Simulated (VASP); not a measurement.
A run of VASP 6.6.1:

INCAR

```
SYSTEM = Tc12H
PREC = Accurate ; ENCUT = 520
EDIFF = 1E-7 ; ISMEAR = 0
SIGMA = 0.1 ; LREAL = .False.
LASPH = .True. ; NELM = 80
ALGO = Normal ; ISIF = 2
LWAVE = .False. ; LCHARG = .True.
GGA = PE ; LELF = .True.
LVHAR = .True. ; NBANDS = 90
```

The input KPOINTS:

```
regular mesh
0
Gamma
  4 3 4
  0 0 0
```

The input POSCAR:

```
Tc12H
1.0
    5.4800000000      0.0000000000      0.0000000000
   -4.1100000000      7.1187290000      0.0000000000
    0.0000000000      0.0000000000      4.3949600000
Tc H
12 1
Direct
    0.0000254626     -0.0002414757     -0.0104273987
    0.1679081186      0.2231548637      0.5047126709
    0.0030310317      0.3324150983     -0.0108551614
    0.1783274846      0.5592994199      0.5112483390
    0.0021527203      0.6693427998     -0.0077871016
    0.1638763201      0.8869801056      0.5017975135
    0.4997848809     -0.0011656575     -0.0079349983
    0.6594909548      0.2128784506      0.5105787083
    0.4952147831      0.3319837010     -0.0100785900
    0.6608179341      0.5586068805      0.5127957934
    0.5018101902      0.6680060443     -0.0049752444
    0.6710665720      0.8909147967      0.5020072993
    0.8323962993      0.4418607591      0.3333600306
```

Potentials or basis: VASP PAW PBE potentials, release 64 (Tc_pv, H).

Run with:

```console
$ cat potpaw_PBE.64/Tc_pv/POTCAR potpaw_PBE.64/H/POTCAR > POTCAR
$ mpirun -np 1 vasp_std > vasp.out
```

Hardware: 1 thread of Intel Xeon 8259CL, on a shared host.

Q: Estimate the wall time of this run.

A: Run time: 26 min on 1 thread of Intel Xeon 8259CL, with other jobs on the host, peak memory 0.46 GiB. Counts: scf iterations 21, k points 26.
